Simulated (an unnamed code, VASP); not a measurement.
# Two plane-wave programs on MgS

Contents of INCAR:

```
SYSTEM = MgS
PREC     = Accurate       ! precision mode
ENCUT    = 520            ! plane-wave cutoff, eV
EDIFF    = 1E-6           ! SCF threshold, eV
ISMEAR   = -1             ! smearing method
SIGMA    = 0.02           ! smearing width, eV
LREAL    = .False.        ! projectors in reciprocal space
LASPH    = .True.         ! aspherical terms in the spheres
NELM     = 60             ! most SCF steps
ALGO     = Normal         ! electronic algorithm
ISIF     = 2              ! what is computed and relaxed
LWAVE    = .False.        ! write WAVECAR
LCHARG   = .False.        ! write CHGCAR
GGA      = PE             ! functional
NBANDS   = 16             ! bands
```

The input KPOINTS:

```
Automatic mesh
0
Gamma
  12 12 4
  0 0 0
```

File POSCAR:

```
MgS
1.0
    3.8252172404      0.0000000000      0.0000000000
   -1.9126086202      3.3127353052      0.0000000000
    0.0000000000      0.0000000000      6.1282782732
Mg S
2 2
Direct
    0.6666666667      0.3333333333      0.4967795878
    0.3333333333      0.6666666667      0.9967795878
    0.3333333333      0.6666666667      0.3782194122
    0.6666666667      0.3333333333      0.8782194122
```

Input for the unnamed code:

```yaml
crystal:
  lattice:
    - [3.8252172404, 0.0, 0.0]
    - [-1.9126086202, 3.3127353052, 0.0]
    - [0.0, 0.0, 6.1282782732]
  atoms:
    - { symbol: Mg, position: [0.6666666667, 0.3333333333, 0.4967795878] }
    - { symbol: Mg, position: [0.3333333333, 0.6666666667, 0.9967795878] }
    - { symbol: S, position: [0.3333333333, 0.6666666667, 0.3782194122] }
    - { symbol: S, position: [0.6666666667, 0.3333333333, 0.8782194122] }
kpoints:
  mp_grid: { grid: [12, 12, 4] }
  band_path:
    path:
      - [0.0, 0.0, 0.0]
      - [0.5, 0.0, 0.0]
      - [0.3333333333, 0.3333333333, 0.0]
      - [0.0, 0.0, 0.5]
      - [0.5, 0.0, 0.5]
      - [0.3333333333, 0.3333333333, 0.5]
    npoints: 1
hamiltonian:
  xc: pbe
scf:
  occupations: { method: fermi_dirac, width: 0.02 }
  n_extra_bands: 5
output:
  forces: true
  stress: true
  eigenvalues: true
```

Change from the starting cell: hydrostatic strain -5.0%.

Alike in both runs: task single point; functional PBE; k mesh 12 × 12 × 4; occupations fermi-dirac, width 0.02 eV; no spin polarisation.

|  | VASP | unnamed code |
| --- | --- | --- |
| version | VASP 6.6.1 | unnamed code |
| potentials or method | VASP PAW PBE potentials, release 64 (Mg, S) | plane waves, PAW |
| plane-wave cutoff (eV) | 520 | 420 |
| valence electrons in the cell | 16 | 32 |

The unnamed code gave:

```
gap on the k mesh at the Fermi level (eV)                     : 4.28
pressure (GPa)                                                : 13.7
traceless stress, the component that is largest in VASP (GPa) : -0.60
rms of the force components (eV/Å)                            : 0.004
```

Which values does VASP return?

gap on the k mesh at the Fermi level (eV): 4.28; pressure (GPa): 13.6; traceless stress, the component that is largest in VASP (GPa): -0.60; rms of the force components (eV/Å): 0.003.

Atom by atom the forces differ by 0.000 eV/Å (rms over components). The functional is the same, so the differences come from potentials, cutoffs and numerics. VASP's potentials hold 16 valence electrons a cell and the unnamed code's 32, so a difference there can come from the potentials and not from the codes.

Run times:

|  | unnamed code | VASP |
| --- | --- | --- |
| wall time | 1.3 s | not given |
| run on | 4 threads | 1 core |
| processor | Intel Xeon 6975P-C (Granite Rapids) | Intel Xeon Platinum 8488C (Sapphire Rapids) |
| launch command | `dft run input.yaml --threads 4 --pin off --max-ram 4608MiB --backend cpu --events-out ev --progress --plain --runs-dir out` | `mpirun -np 1 vasp_std > vasp.out` |

Each run was timed once on a host shared with other jobs, which can slow it. A run may also have computed things that aren't shown. The unnamed code was a development build.
